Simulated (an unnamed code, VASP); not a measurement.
**One calculation of MgNiTe2, two programs**

```
Mg Ni Te
1.0
     4.10240    0.00000    0.00000
    -2.05120    3.55278    0.00000
     0.00000    0.00000    6.18356
Mg Ni Te
1 1 2
Direct
  0.00000 0.00000 0.50000
  0.00000 0.00000 0.00000
  0.33333 0.66667 0.21658
  0.66667 0.33333 0.78342
```

Alike in both runs: task relaxation of cell and atoms; functional PBE; k mesh 12 × 12 × 8; occupations gaussian, width 0.1 eV; no spin polarisation.

|  | VASP | unnamed code |
| --- | --- | --- |
| version | VASP 6.6.1 | unnamed code |
| potentials or method | VASP PAW PBE potentials, release 64 (Mg, Ni, Te) | scalar-relativistic, plane waves, PAW |
| plane-wave cutoff (eV) | 600 | 420 |
| valence electrons in the cell | 24 | 60 |

```csv
,VASP,unnamed code,unnamed code less VASP
"gap on the k mesh at the Fermi level, each at its own relaxed structure (eV)",none,none,-
relaxed volume (Å³/atom),22.57,22.59,+0.021
relaxed length of the cell vector where the two differ most in proportion (Å),6.165,6.183,+0.0183
```

A gap of «none» marks a metal or a gap that the smearing closes. VASP's potentials hold 24 valence electrons a cell and the unnamed code's 60, so a difference there can come from the potentials and not from the codes.

Neither program's run includes spin-orbit coupling.

Run times:

- unnamed code: 196 s of wall time on 1 thread of an Arm Neoverse N1, started by `dft run input.yaml --threads 1 --pin off --max-ram 2560MiB --backend cpu --events-out ev --progress --plain --runs-dir out`.

Each time is that of a single run on a host shared with other jobs, which can slow it. The unnamed code's time covers its whole relaxation, of 4 steps. The unnamed code was a development build. These times show the scale of the cost.
